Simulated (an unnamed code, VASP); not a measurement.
Si2W: VASP beside the unnamed code

Contents of INCAR:

```
PREC = Accurate ; ENCUT = 520
EDIFF = 1E-6 ; ISMEAR = 0
SIGMA = 0.15 ; LREAL = False
LASPH = True ; NELM = 80
ALGO = Normal ; ISIF = 2
LWAVE = False ; LCHARG = True
GGA = CA ; LELF = True
LVHAR = True ; NBANDS = 18
```

File KPOINTS:

```
Automatic mesh
0
Gamma
  18 18 18
```

POSCAR

```
Si2W
1.0
   -1.6685459133      1.6685459133      3.5416555556
    1.6685459133     -1.6685459133      3.5416555556
    1.6685459133      1.6685459133     -3.5416555556
Si W
2 1
Direct
    0.3239472109      0.3239472109      0.0000000000
    0.6760527891      0.6760527891      0.0000000000
    0.0000000000      0.0000000000      0.0000000000
```

Input for the unnamed code:

```yaml
crystal:
  lattice:
    - [-1.6685459133, 1.6685459133, 3.5416555556]
    - [1.6685459133, -1.6685459133, 3.5416555556]
    - [1.6685459133, 1.6685459133, -3.5416555556]
  atoms:
    - { symbol: Si, position: [0.3239472109, 0.3239472109, 0.0] }
    - { symbol: Si, position: [0.6760527891, 0.6760527891, 0.0] }
    - { symbol: W, position: [0.0, 0.0, 0.0] }
basis:
  ecutwfc: 420
kpoints:
  mp_grid: { grid: [18, 18, 18] }
hamiltonian:
  xc: lda
  pseudopotentials: { kind: paw, paw: { folder: soft_1 } }
scf:
  occupations: { method: gaussian, width: 0.15 }
output:
  forces: true
  stress: true
  eigenvalues: true
```

Alike in both runs: task single point; functional LDA; k mesh 18 × 18 × 18; occupations gaussian, width 0.15 eV; no spin polarisation.

|  | VASP | unnamed code |
| --- | --- | --- |
| version | VASP 6.6.1 | unnamed code |
| potentials or method | VASP PAW LDA potentials, release 64 (Si, W_sv) | scalar-relativistic, plane waves, PAW |
| plane-wave cutoff (eV) | 520 | 420 |
| valence electrons in the cell | 22 | 22 |

The unnamed code gave:

- gap on the k mesh at the Fermi level (eV): none
- pressure (GPa): 10.5
- traceless stress, the component that is largest in VASP (GPa): 54.87
- rms of the force components (eV/Å): 1.348

Which values does VASP return?

gap on the k mesh at the Fermi level (eV): none; pressure (GPa): 11.2; traceless stress, the component that is largest in VASP (GPa): 55.11; rms of the force components (eV/Å): 1.355.

The unnamed code warns that its potentials were made for another functional, while VASP's fit it. LDA's correlation is that of Perdew and Zunger in VASP and of Perdew and Wang (1992) in the unnamed code. Atom by atom the forces differ by 0.007 eV/Å (rms over components). A gap of «none» marks a metal or a gap that the smearing closes.

Neither program's run includes spin-orbit coupling.

Run times:

- unnamed code: 16 s of wall time on 2 threads of an Arm Neoverse N1, started by `dft run input.yaml --threads 2 --pin off --max-ram 4096MiB --backend cpu --events-out ev --progress --plain --runs-dir out`.

Each time is that of a single run on a shared host, so it is rough. A time includes anything else that the run computed. The unnamed code was a development build.
